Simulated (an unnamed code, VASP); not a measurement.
Two plane-wave programs on C

```
C
1.0
     4.09509    0.00000    0.00000
    -2.04755    3.54646    0.00000
     0.00000    0.00000    3.84440
C
3
Direct
  0.00000 0.00009 0.33333
  0.00009 0.00000 0.66667
  0.99991 0.99991 0.00000
```

Alike in both runs: functional PBE; k mesh 6 × 6 × 6; occupations gaussian, width 0.1 eV; no spin polarisation.

The unnamed code relaxed the structure, and its values are those at the end. VASP's run is a single point on that final structure, the one shown.

|  | VASP | unnamed code |
| --- | --- | --- |
| version | VASP 6.6.1 | unnamed code |
| potentials or method | VASP PAW PBE potentials, release 64 (C) | scalar-relativistic, plane waves, PAW |
| plane-wave cutoff (eV) | 520 | 420 |
| valence electrons in the cell | 12 | 12 |

```tsv
	VASP	unnamed code	unnamed code less VASP
pressure (GPa)	0.0	0.1	+0.12
```

The functional is the same, so the differences come from potentials, cutoffs and numerics.
